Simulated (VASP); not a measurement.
# Zr2GeMo3 (P4/mmm) in VASP: single point with PBE

Aim: the single point of Zr2GeMo3 with PBE.

All numbers are computed with VASP 6.6.1; they aren't measurements. Logs are shortened: lines on timing, memory, paths and dates and some standing lists are left out, and cuts for length are marked.

### Step 1. The cell of the first run

Symmetry: P4/mmm, No. 123, tetragonal system. Conventional cell: a = 3.398 Å, b = 3.398 Å, c = 9.220 Å, α = 90.00°, β = 90.00°, γ = 90.00°. Zr (site symmetry 4mm) has 8 Mo at 2.90 to 2.97 Å and 1 Ge at 2.99 Å and 5 Zr at 3.25 to 3.40 Å within 3.8 Å. Ge (site symmetry 4/mmm) has 8 Mo at 2.71 Å and 2 Zr at 2.99 Å and 4 Ge at 3.40 Å within 3.6 Å. Within 3.4 Å of Mo (site symmetry 4mm) lie 6 Mo at 2.49 to 3.40 Å and 4 Ge at 2.71 Å and 4 Zr at 2.97 Å. Within 3.8 Å of Mo (site symmetry 4/mmm) lie 8 Zr at 2.90 Å and 6 Mo at 3.37 to 3.40 Å.

### Step 2. Single point, PBE

File INCAR:

```
SYSTEM = Zr2GeMo3
PREC = Accurate
ENCUT = 620
EDIFF = 1E-6
ISMEAR = 0
SIGMA = 0.1
LREAL = .False.
LASPH = .True.
NELM = 120
ALGO = Normal
ISIF = 2
LWAVE = .False.
LCHARG = .False.
GGA = PE
NBANDS = 49
GGA_COMPAT = .False.
KPAR = 8
```

File KPOINTS:

```
Automatic mesh
0
Gamma
  12 12 4
  0 0 0
```

File POSCAR:

```
Zr2GeMo3
1.0
    3.3982043740      0.0000000000      0.0000000000
    0.0000000000      3.3982043740      0.0000000000
    0.0000000000      0.0000000000      9.2196899304
Zr Ge Mo
2 1 3
Direct
    0.5000000000      0.5000000000      0.3237708862
    0.5000000000      0.5000000000      0.6762291138
    0.5000000000      0.5000000000      0.0000000000
    0.0000000000      0.0000000000      0.8652263059
    0.0000000000      0.0000000000      0.1347736941
    0.0000000000      0.0000000000      0.5000000000
```

Potentials or basis: VASP PAW PBE potentials, release 64 (Zr_sv, Ge_d, Mo_sv).

Run with:

```console
cat potpaw_PBE.64/Zr_sv/POTCAR potpaw_PBE.64/Ge_d/POTCAR potpaw_PBE.64/Mo_sv/POTCAR > POTCAR
mpirun -np 8 vasp_std > vasp.out
```

OUTCAR:

```text
SYSTEM = Zr2GeMo3
   PREC = Accurate
   ENCUT = 620
   EDIFF = 1E-6
   ISMEAR = 0
   LREAL = .False.
   LASPH = .True.
   NELM = 120
   ISIF = 2
   GGA = PE

 ion  position               nearest neighbor table
   1  0.500  0.500  0.324-   6 2.90   6 2.90   6 2.90   6 2.90   5 2.97   5 2.97   5 2.97   5 2.97
                             3 2.99   2 3.25
   2  0.500  0.500  0.676-   6 2.90   6 2.90   6 2.90   6 2.90   4 2.97   4 2.97   4 2.97   4 2.97
                             3 2.99   1 3.25
   3  0.500  0.500  0.000-   4 2.71   5 2.71   4 2.71   5 2.71   4 2.71   5 2.71   4 2.71   5 2.71
                             1 2.99   2 2.99
   4  0.000  0.000  0.865-   5 2.49   3 2.71   3 2.71   3 2.71   3 2.71   2 2.97   2 2.97   2 2.97
                             2 2.97   6 3.37
   5  0.000  0.000  0.135-   4 2.49   3 2.71   3 2.71   3 2.71   3 2.71   1 2.97   1 2.97   1 2.97
                             1 2.97   6 3.37
   6  0.000  0.000  0.500-   1 2.90   2 2.90   1 2.90   2 2.90   1 2.90   2 2.90   1 2.90   2 2.90
                             4 3.37   5 3.37

  LATTYP: Found a simple tetragonal cell.
 ALAT       =     3.3982043740
 C/A-ratio  =     2.7131063690

  Lattice vectors:

 A1 = (   3.3982043740,   0.0000000000,   0.0000000000)
 A2 = (   0.0000000000,   3.3982043740,   0.0000000000)
 A3 = (   0.0000000000,   0.0000000000,   9.2196899304)

Analysis of symmetry for initial positions (statically):
=====================================================================
 Subroutine PRICEL returns:
 Original cell was already a primitive cell.

 Routine SETGRP: Setting up the symmetry group for a
 simple tetragonal supercell.

 Subroutine GETGRP returns: Found 16 space group operations
 (whereof 16 operations were pure point group operations)
 out of a pool of 16 trial point group operations.

The static configuration has the point symmetry D_4h.

Analysis of symmetry for dynamics (positions and initial velocities):
=====================================================================
 Subroutine PRICEL returns:
 Original cell was already a primitive cell.

 Routine SETGRP: Setting up the symmetry group for a
 simple tetragonal supercell.

 Subroutine GETGRP returns: Found 16 space group operations
 (whereof 16 operations were pure point group operations)
 out of a pool of 16 trial point group operations.

The dynamic configuration has the point symmetry D_4h.

 Subroutine INISYM returns: Found 16 space group operations
 (whereof 16 operations are pure point group operations),
 and found     1 'primitive' translations

----------------------------------------------------------------------------------------

                                     Primitive cell

  volume of cell :     106.4671

  direct lattice vectors                    reciprocal lattice vectors
     3.398204374  0.000000000  0.000000000     0.294273060  0.000000000  0.000000000
     0.000000000  3.398204374  0.000000000     0.000000000  0.294273060  0.000000000
     0.000000000  0.000000000  9.219689930     0.000000000  0.000000000  0.108463517

  length of vectors
     3.398204374  3.398204374  9.219689930     0.294273060  0.294273060  0.108463517

  position of ions in fractional coordinates (direct lattice)
     0.500000000  0.500000000  0.323770886
     0.500000000  0.500000000  0.676229114
     0.500000000  0.500000000  0.000000000
     0.000000000  0.000000000  0.865226306
     0.000000000  0.000000000  0.134773694
     0.000000000  0.000000000  0.500000000

  ion indices of the primitive-cell ions
   primitive index   ion index
                 1           1
                 2           2
                 3           3
                 4           4
                 5           5
                 6           6

----------------------------------------------------------------------------------------

 KPOINTS: Automatic mesh

Automatic generation of k-mesh.
 Grid dimensions read from file:
 generate k-points for:   12   12    4

 Generating k-lattice:

  Cartesian coordinates                     Fractional coordinates (reciprocal lattice)
     0.024522755  0.000000000  0.000000000     0.083333333  0.000000000  0.000000000
     0.000000000  0.024522755  0.000000000     0.000000000  0.083333333  0.000000000
     0.000000000  0.000000000  0.027115879     0.000000000  0.000000000  0.250000000

  Length of vectors
     0.024522755  0.024522755  0.027115879

  Shift w.r.t. Gamma in fractional coordinates (k-lattice)
     0.000000000  0.000000000  0.000000000

 Subroutine IBZKPT returns following result:
 ===========================================

 Found     84 irreducible k-points:

 Following reciprocal coordinates:
            Coordinates               Weight
  0.000000  0.000000  0.000000      1.000000
  0.083333  0.000000  0.000000      4.000000
  0.166667  0.000000  0.000000      4.000000
  0.250000  0.000000  0.000000      4.000000
  0.333333  0.000000  0.000000      4.000000
  0.416667  0.000000  0.000000      4.000000
[... 16 lines left out ...]
  0.333333  0.333333  0.000000      4.000000
  0.416667  0.333333  0.000000      8.000000
 [... further k-points ...]
   k-points           NKPTS =     84   k-points in BZ     NKDIM =     84   number of bands    NBANDS=     49
   number of dos      NEDOS =    301   number of ions     NIONS =      6
   total plane-waves  NPLWV =  62720
   dimension x,y,z NGX =    28 NGY =   28 NGZ =   80
   dimension x,y,z NGXF=    56 NGYF=   56 NGZF=  160
   ions per type =               2   1   3
   NGX,Y,Z   is equivalent  to a cutoff of  13.70, 13.70, 14.43 a.u.
   NGXF,Y,Z  is equivalent  to a cutoff of  27.40, 27.40, 28.85 a.u.
 SYSTEM =  Zr2GeMo3
   PREC   = accura    normal or accurate (medium, high low for compatibility)
   ISTART =      0    job   : 0-new  1-cont  2-samecut
   ICHARG =      2    charge: 1-file 2-atom 10-const
   ISPIN  =      1    spin polarized calculation?
   LNONCOLLINEAR =      F non collinear calculations
   LSORBIT =      F    spin-orbit coupling
   LASPH  =      T    aspherical Exc in radial PAW
   ENCUT  =  620.0 eV  45.57 Ry    6.75 a.u.   6.90  6.90 18.72*2*pi/ulx,y,z
   NELM   =    120;   NELMIN=  2; NELMDL= -5     # of ELM steps
   EDIFF  = 0.1E-05   stopping-criterion for ELM
   LREAL  =      F    real-space projection
   EDIFFG = 0.1E-04   stopping-criterion for IOM
   NSW    =      0    number of steps for IOM
   IBRION =     -1    ionic relax: 0-MD 1-quasi-New 2-CG
   NFREE  =      0    steps in history (QN), initial steepest desc. (CG)
   ISIF   =      2    stress and relaxation
   ISYM   =      2    0-nonsym 1-usesym 2-fastsym
   POTIM  = 0.5000    time-step for ionic-motion
   TEBEG  =    0.0;   TEEND  =   0.0 temperature during run
   PSTRESS=    0.0 pullay stress
   NELECT =      80.0000    total number of electrons
   NUPDOWN=      -1.0000    fix difference up-down
   EMIN   =  10.00;   EMAX   =-10.00  energy-range for DOS
   EFERMI =   0.00;   METHOD = LEGACY
   ISMEAR =     0;   SIGMA  =   0.10  broadening in eV -4-tet -1-fermi 0-gaus
   EFERMI_NEDOS =   21; number of points for ismear=-14 and -15
   IALGO  =     38    algorithm
   IMIX   =      4    mixing-type and parameters
     AMIX     =   0.40;   BMIX     =  1.00
     AMIX_MAG =   1.60;   BMIX_MAG =  1.00
  volume/ion in A,a.u.               =      17.74       119.75
  Fermi-wavevector in a.u.,A,eV,Ry     =   1.488332  2.812539 30.138689  2.215131
  Thomas-Fermi vector in A             =   2.601380
   LORBIT       =      0    0 simple, 1 ext, 2 COOP (PROOUT), +10 PAW based schemes
   GGA     = PE    functional components
   LHFCALC =     F    Hartree Fock is set to
   AEXX    =    0.0000 exact exchange contribution
   IVDW    =     0    specifies the selected vdW correction
   LEPSILON=     F    determine dielectric tensor
   LRPA    =     F    only Hartree local field effects (RPA)
 non-spin polarized calculation
 Gauss-broadening in eV      SIGMA  =   0.10
  energy-cutoff  :      620.00
  volume of cell :      106.47
 maximum number of plane-waves:      3772
 NGX is ok and might be reduce to    28

 number of electron      80.0000009 magnetization

 Free energy of the ion-electron system (eV)
  ---------------------------------------------------
  ext. energy  EPLUGINS =         0.00000000
  ---------------------------------------------------
  free energy    TOTEN  =       -54.66369640 eV

  energy without entropy =      -54.64066539  energy(sigma->0) =      -54.65218090

 E-fermi :  10.5256     XC(G=0): -12.3838

 val. band max:       10.5232245089   @ k =   0.2500   0.0000   0.2500
 cond. band min:      10.5265641276   @ k =   0.5000   0.3333   0.5000
 fundamental gap:      0.0033396188
 Fermi energy:        10.5255588361

 k-point     1 :       0.0000    0.0000    0.0000
  band No.  band energies     occupation
      1     -50.4018      2.00000
      2     -50.2437      2.00000
      3     -49.5495      2.00000
      4     -37.6629      2.00000
      5     -37.6459      2.00000
      6     -24.9705      2.00000
[... 41 lines left out ...]
     48      13.0982      0.00000
     49      13.8519      0.00000

 k-point     2 :       0.0833    0.0000    0.0000
  band No.  band energies     occupation
      1     -50.4013      2.00000
      2     -50.2432      2.00000
      3     -49.5489      2.00000
      4     -37.6616      2.00000
      5     -37.6442      2.00000
      6     -24.9696      2.00000
[... 41 lines left out ...]
     48      13.1529      0.00000
     49      13.8870      0.00000

 k-point     3 :       0.1667    0.0000    0.0000
  band No.  band energies     occupation
      1     -50.3998      2.00000
      2     -50.2419      2.00000
      3     -49.5474      2.00000
      4     -37.6579      2.00000
      5     -37.6397      2.00000
      6     -24.9670      2.00000
[... 41 lines left out ...]
     48      13.3115      0.00000
     49      13.6581      0.00000

 k-point     4 :       0.2500    0.0000    0.0000
  band No.  band energies     occupation
      1     -50.3977      2.00000
      2     -50.2400      2.00000
      3     -49.5453      2.00000
      4     -37.6530      2.00000
      5     -37.6335      2.00000
      6     -24.9634      2.00000
[... 977 lines left out ...]
     48      13.2082      0.00000
     49      13.7619      0.00000

 k-point    23 :       0.3333    0.3333    0.0000
  band No.  band energies     occupation
      1     -50.3897      2.00000
      2     -50.2325      2.00000
      3     -49.5374      2.00000
      4     -37.6296      2.00000
      5     -37.6089      2.00000
      6     -24.9478      2.00000
[... 41 lines left out ...]
     48      13.7020      0.00000
     49      13.8469      0.00000

 k-point    24 :       0.4167    0.3333    0.0000
  band No.  band energies     occupation
      1     -50.3882      2.00000
      2     -50.2312      2.00000
      3     -49.5360      2.00000
      4     -37.6251      2.00000
      5     -37.6044      2.00000
      6     -24.9449      2.00000
[... 41 lines left out ...]
     48      13.5049      0.00000
     49      13.5933      0.00000

 [... further k-points ...]
[... 5 lines left out ...]
  --------------------------------------------------------------------------------------
  -------------------------------------------------------------------------------------
  Total        0.1101883      0.1101883      0.1651376      0.0000000      0.0000000      0.0000000
  in kB        1.6581765      1.6581765      2.4850843      0.0000000      0.0000000      0.0000000
  external PRESSURE =       1.9338125 kB  Pullay stress =       0.0000000 kB

 VOLUME and BASIS-vectors are now :
 -----------------------------------------------------------------------------
  energy-cutoff  :      620.00
  volume of cell :      106.47
      direct lattice vectors                 reciprocal lattice vectors
     3.398204374  0.000000000  0.000000000     0.294273060  0.000000000  0.000000000
     0.000000000  3.398204374  0.000000000     0.000000000  0.294273060  0.000000000
     0.000000000  0.000000000  9.219689930     0.000000000  0.000000000  0.108463517

 POSITION                                       TOTAL-FORCE (eV/Angst)
 -----------------------------------------------------------------------------------
      1.69910      1.69910      2.98507        -0.000000      0.000000      0.010842
      1.69910      1.69910      6.23462         0.000000      0.000000     -0.010842
      1.69910      1.69910      0.00000         0.000000     -0.000000      0.000000
      0.00000      0.00000      7.97712         0.000000     -0.000000     -0.034805
      0.00000      0.00000      1.24257         0.000000     -0.000000      0.034805
      0.00000      0.00000      4.60984         0.000000     -0.000000      0.000000
 -----------------------------------------------------------------------------------
    total drift:                                0.000000      0.000000     -0.000000

  FREE ENERGIE OF THE ION-ELECTRON SYSTEM (eV)
  ---------------------------------------------------
  free  energy   TOTEN  =       -54.6636964040 eV

  energy  without entropy=      -54.6406653888  energy(sigma->0) =      -54.65218090
```

Run time: 84 s. Hardware: 8 MPI ranks of Intel Xeon Platinum 8375C at 2.90GHz (Ice Lake), shared host; peak memory 0.6 GiB.

Results:

- Free energy: -54.6637 eV
- Pressure: 0.2 GPa
- Largest force: 0.035 eV/Å
- Band gap on the k mesh: zero (bands 40 and 41 overlap by 1.42 eV)

Forces on the atoms (eV/Å):
```
Zr   0.000  0.000  0.011
Zr   0.000  0.000 -0.011
Ge   0.000  0.000  0.000
Mo   0.000  0.000 -0.035
Mo   0.000  0.000  0.035
Mo   0.000  0.000  0.000
```

Stress tensor (GPa, compression positive):
```
0.17 0.00 0.00
0.00 0.17 0.00
0.00 0.00 0.25
```

Levels at points of the mesh, in eV from the Fermi level:
| k point | band 36 | band 37 | band 38 | band 39 | band 40 | band 41 | band 42 | band 43 | band 44 | band 45 |
| --- | --- | --- | --- | --- | --- | --- | --- | --- | --- | --- |
| (0.00, 0.00, 0.00) | -1.56 | -0.24 | 0.17 | 0.17 | 0.40 | 0.67 | 0.76 | 0.79 | 0.79 | 1.25 |
| (0.50, 0.00, 0.00) | -1.26 | -0.93 | -0.80 | -0.38 | 0.14 | 0.28 | 0.47 | 0.50 | 1.31 | 1.57 |
| (0.50, 0.50, 0.00) | -1.47 | -0.88 | -0.88 | -0.54 | 0.86 | 0.86 | 1.46 | 1.87 | 1.97 | 2.42 |
| (0.00, 0.00, 0.50) | -1.63 | -0.11 | 0.09 | 0.16 | 0.16 | 0.26 | 0.57 | 0.57 | 0.89 | 2.06 |
| (0.50, 0.00, 0.50) | -1.50 | -1.18 | -0.85 | -0.20 | -0.19 | 0.00 | 0.52 | 0.71 | 1.49 | 1.69 |
| (0.50, 0.50, 0.50) | -1.45 | -0.82 | -0.82 | 0.21 | 0.62 | 0.62 | 1.46 | 1.87 | 1.88 | 2.43 |
